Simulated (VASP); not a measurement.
# Ag (P6_3/mmc) in VASP: elastic constants with LDA

Aim: the elastic constants of Ag with LDA.

Everything below comes from runs of VASP 6.6.1. Logs are shortened: lines on timing, memory, paths and dates and some standing lists are left out, and cuts for length are marked.

### Step 1. The cell of the first run

It takes space group P6_3/mmc (No. 194, hexagonal). The conventional cell has a = 2.771 Å, b = 2.771 Å, c = 4.540 Å, α = 90.00°, β = 90.00°, γ = 120.00°. Ag (site symmetry -6m2) has 12 Ag at 2.77 to 2.78 Å within 3.7 Å.

This isn't the form of Ag at room conditions, which is fcc.

### Step 2. Elastic constants, LDA

Input file INCAR:

```
PREC = Accurate
ENCUT = 600
EDIFF = 1E-8
ISMEAR = -1
SIGMA = 0.1
LREAL = F
LASPH = T
NELM = 80
ALGO = Normal
ISIF = 3
LWAVE = F
LCHARG = F
NBANDS = 18
IBRION = 6
NFREE = 2
POTIM = 0.015
NSW = 1
```

Input file KPOINTS:

```
Automatic mesh
0
Gamma
  18 18 10
```

Input file POSCAR:

```
Ag
1.0
    2.7707276435      0.0000000000      0.0000000000
   -1.3853638217      2.3995205262      0.0000000000
    0.0000000000      0.0000000000      4.5398190815
Ag
2
Direct
    0.3333333333      0.6666666667      0.2500000000
    0.6666666667      0.3333333333      0.7500000000
```

Potentials or basis: VASP PAW LDA potentials, release 64 (Ag).

Run with:

```bash
$ cat potpaw_LDA.64/Ag/POTCAR > POTCAR
$ mpirun -np 1 vasp_std > vasp.out
```

OUTCAR:

```text
PREC = Accurate
   ENCUT = 600
   EDIFF = 1E-8
   ISMEAR = -1
   LREAL = F
   LASPH = T
   NELM = 80
   ISIF = 3
   IBRION = 6
   NFREE = 2
   POTIM = 0.015
   NSW = 1

 ion  position               nearest neighbor table
   1  0.333  0.667  0.250-   2 2.78   2 2.78   2 2.78   2 2.78   2 2.78   2 2.78
   2  0.667  0.333  0.750-   1 2.78   1 2.78   1 2.78   1 2.78   1 2.78   1 2.78

  LATTYP: Found a hexagonal cell.
 ALAT       =     2.7707276435
 C/A-ratio  =     1.6384934449

  Lattice vectors:

 A1 = (   2.7707276435,   0.0000000000,   0.0000000000)
 A2 = (  -1.3853638217,   2.3995205262,   0.0000000000)
 A3 = (   0.0000000000,   0.0000000000,   4.5398190815)

Analysis of symmetry for initial positions (statically):
=====================================================================
 Subroutine PRICEL returns:
 Original cell was already a primitive cell.

 Routine SETGRP: Setting up the symmetry group for a
 hexagonal supercell.

 Subroutine GETGRP returns: Found 24 space group operations
 (whereof 12 operations were pure point group operations)
 out of a pool of 24 trial point group operations.

The static configuration has the point symmetry D_3d.
 The point group associated with its full space group is D_6h.

Analysis of symmetry for dynamics (positions and initial velocities):
=====================================================================
 Subroutine PRICEL returns:
 Original cell was already a primitive cell.

 Routine SETGRP: Setting up the symmetry group for a
 hexagonal supercell.

 Subroutine GETGRP returns: Found 24 space group operations
 (whereof 12 operations were pure point group operations)
 out of a pool of 24 trial point group operations.

The dynamic configuration has the point symmetry D_3d.
 The point group associated with its full space group is D_6h.

 Subroutine INISYM returns: Found 24 space group operations
 (whereof 12 operations are pure point group operations),
 and found     1 'primitive' translations

[... 842 lines left out ...]
  ext. energy  EPLUGINS =         0.00000000
  ---------------------------------------------------
  free energy    TOTEN  =        -7.49852061 eV

  energy without entropy =       -7.47773611  energy(sigma->0) =       -7.48812836

 E-fermi :   9.9879     XC(G=0): -13.3149

 val. band max:        9.9631121019   @ k =   0.0000   0.2778   0.3000
 cond. band min:       9.9928984903   @ k =   0.3333   0.0556   0.4000
 fundamental gap:      0.0297863884
 Fermi energy:         9.9878754332

 k-point     1 :       0.0000    0.0000    0.0000
  band No.  band energies     occupation
      1       1.2144      2.00000
      2       2.7425      2.00000
      3       4.6988      2.00000
      4       4.8293      2.00000
      5       4.8293      2.00000
      6       5.1285      2.00000
[... 524 lines left out ...]
  FREE ENERGIE OF THE ION-ELECTRON SYSTEM (eV)
  ---------------------------------------------------
  free  energy   TOTEN  =        -7.4985206093 eV

  energy  without entropy=       -7.4777361125  energy(sigma->0) =       -7.48812836

 INTERNAL STRAIN TENSORS FROM STRAINED CELLS
 ============================================

 INTERNAL STRAIN TENSOR FOR ION    1 for displacements in x,y,z  (eV/Angst):
          X           Y           Z          XY          YZ          ZX
  --------------------------------------------------------------------------------
  x    -0.00000     0.00000     0.00000    -1.92452     0.00000    -0.00000
  y    -1.87773     1.86578     0.00000     0.00001     0.00009    -0.00000
  z     0.00000     0.00000     0.00000     0.00000     0.01617    -0.00000

 INTERNAL STRAIN TENSORS FROM DISPLACED ATOMS
 ============================================

 INTERNAL STRAIN TENSOR FOR ION    1 for displacements in x,y,z  (eV/Angst):
          X           Y           Z          XY          YZ          ZX
  --------------------------------------------------------------------------------
  x    -0.00000     0.00000     0.00000    -1.86220     0.00000     0.00000
  y    -1.86220     1.86220     0.00000     0.00000     0.00000     0.00000
  z    -0.00000    -0.00000    -0.00000    -0.00000     0.00000    -0.00000

 INTERNAL STRAIN TENSOR FOR ION    2 for displacements in x,y,z  (eV/Angst):
          X           Y           Z          XY          YZ          ZX
  --------------------------------------------------------------------------------
  x     0.00000    -0.00000    -0.00000     1.86220     0.00000     0.00000
  y     1.86220    -1.86220    -0.00000    -0.00000     0.00000     0.00000
  z     0.00000     0.00000     0.00000     0.00000    -0.00000     0.00000

 Eigenvectors and eigenvalues of the dynamical matrix
 ----------------------------------------------------

   1 f  =    6.580005 THz    41.343388 2PiTHz  219.485328 cm-1    27.212700 meV
             X         Y         Z           dx          dy          dz
     -0.000000  1.599680  1.134955     0.000000   -0.000000    0.707107
      1.385364  0.799840  3.404864     0.000000   -0.000000   -0.707107
[... 16 lines left out ...]
   5 f  =    0.000000 THz     0.000000 2PiTHz    0.000001 cm-1     0.000000 meV
             X         Y         Z           dx          dy          dz
     -0.000000  1.599680  1.134955     0.698851   -0.091562    0.056783
      1.385364  0.799840  3.404864     0.698851   -0.091562    0.056783

   6 f/i=    0.000000 THz     0.000001 2PiTHz    0.000003 cm-1     0.000000 meV
             X         Y         Z           dx          dy          dz
     -0.000000  1.599680  1.134955    -0.009388    0.319508    0.630735
      1.385364  0.799840  3.404864    -0.009388    0.319508    0.630735

--------------------------------------------------------------------------------------------------------

 ELASTIC MODULI CONTR FROM IONIC RELAXATION (kBar)
 Direction    XX          YY          ZZ          XY          YZ          ZX
 --------------------------------------------------------------------------------
 XX        -133.8887    133.8887      0.0000     -0.0000      0.0000     -0.0000
 YY         133.8887   -133.8887     -0.0000     -0.0000      0.0000     -0.0000
 ZZ           0.0000     -0.0000     -0.0000      0.0000      0.0000     -0.0000
 XY          -0.0000     -0.0000      0.0000   -133.8887      0.0000     -0.0000
 YZ           0.0000      0.0000      0.0000      0.0000     -0.0000      0.0000
 ZX          -0.0000     -0.0000     -0.0000     -0.0000      0.0000     -0.0000
 --------------------------------------------------------------------------------

 TOTAL ELASTIC MODULI (kBar)
 Direction    XX          YY          ZZ          XY          YZ          ZX
 --------------------------------------------------------------------------------
 XX        2509.4976   1704.5399   1252.2024      0.0000     -0.0000     -0.0000
 YY        1704.5399   2509.4976   1252.2024      0.0000      0.0000     -0.0000
 ZZ        1252.2024   1252.2024   2930.1618      0.0000      0.0000     -0.0000
 XY           0.0000      0.0000      0.0000    402.4788      0.0000     -0.0000
 YZ          -0.0000      0.0000      0.0000      0.0000    375.8918      0.0000
 ZX          -0.0000     -0.0000     -0.0000     -0.0000      0.0000    375.8918
 --------------------------------------------------------------------------------
```

OSZICAR:

```text
N       E                     dE             d eps       ncg     rms          rms(c)
DAV:   1     0.136957478617E+03    0.13696E+03   -0.12993E+04  8008   0.139E+03
[... 189 lines left out ...]
DAV:   2    -0.749874595659E+01   -0.18536E-02   -0.21385E-02 12104   0.137E+00    0.693E-02
DAV:   3    -0.749853371759E+01    0.21224E-03   -0.38141E-04 13174   0.135E-01    0.146E-02
DAV:   4    -0.749852187934E+01    0.11838E-04   -0.25563E-05 12622   0.329E-02    0.557E-03
DAV:   5    -0.749852079204E+01    0.10873E-05   -0.29261E-06 12922   0.113E-02    0.179E-03
DAV:   6    -0.749852062095E+01    0.17109E-06   -0.33718E-07 12612   0.357E-03    0.573E-04
DAV:   7    -0.749852060929E+01    0.11666E-07   -0.23578E-08  9584   0.984E-04    0.108E-04
DAV:   8    -0.749852060931E+01   -0.26830E-10   -0.17274E-09  6156   0.317E-04
  17 F= -.74985206E+01 E0= -.74881284E+01  d E =-.207845E-01
```

stdout:

```text
POSCAR found type information on POSCAR Ag
 POSCAR found :  1 types and       2 ions
 scaLAPACK will be used
 LDA part: xc-table for (Slater(with rela. corr.)+CA(PZ))
 , standard interpolation
 POSCAR, INCAR and KPOINTS ok, starting setup
 FFT: planning ... GRIDC
 FFT: planning ... GRID_SOFT
 FFT: planning ... GRID
 WAVECAR not read
 entering main loop
 Found     2 degrees of freedom:
 Adding 6 more for cell shape distortion
 Finite differences POTIM= 0.01500 DOF=   8
 bond charge predicted
 Finite differences progress:
 bond charge predicted
 Finite differences progress:
 bond charge predicted
 Finite differences progress:
 bond charge predicted
 Finite differences progress:
 bond charge predicted
 Finite differences progress:
 bond charge predicted
 Finite differences progress:
 bond charge predicted
 Finite differences progress:
 bond charge predicted
 Finite differences progress:
 bond charge predicted
 Finite differences progress:
 bond charge predicted
 Finite differences progress:
 bond charge predicted
 Finite differences progress:
 bond charge predicted
 Finite differences progress:
 bond charge predicted
 Finite differences progress:
 bond charge predicted
 Finite differences progress:
 bond charge predicted
 Finite differences progress:
 bond charge predicted
 Finite differences progress:
```

Run time: 1.9 h. Hardware: 1 thread of Oxide Virtual Turin-like, shared host; peak memory 0.93 GiB.

What came out:

```yaml
Voigt_bulk_modulus: 192 GPa
Highest_phonon_frequency_at_Γ: 219 cm⁻¹
```

Phonon frequencies in cm⁻¹ (negative: imaginary):
```tsv
q point	frequencies
(0.000, 0.000, 0.000)	0 0 0 83 83 219
```

Elastic tensor in Voigt notation (GPa, in the Cartesian axes of the cell as first typed):
```
261 181 135   0   0   0
181 261 135   0   0   0
135 135 303   0   0   0
  0   0   0  38   0   0
  0   0   0   0  38   0
  0   0   0   0   0  40
```

Clamped-ion elastic tensor (GPa):
```
274 167 135   0   0   0
167 274 135   0   0   0
135 135 303   0   0   0
  0   0   0  38   0   0
  0   0   0   0  38   0
  0   0   0   0   0  54
```

Note on the elastic constants: the cell is under a pressure of 10.1 GPa, the mean of the first three numbers on OUTCAR's first "in kB" line. With IBRION = 6, VASP's tables follow a convention in which the nine constants of the upper-left block (C11, C12, …, C33) lack the cell's pressure, while stability, moduli and sound speeds follow from the slopes of stress against strain, which include it. So 10.1 GPa was added to those nine, and the others, such as C44, are unchanged. That makes C11 261 GPa in place of 251, and the Voigt bulk modulus 192 GPa in place of 182. The table in the OUTCAR excerpt is as VASP printed it.

Caveat: the cell is under stress, which shifts elastic constants.
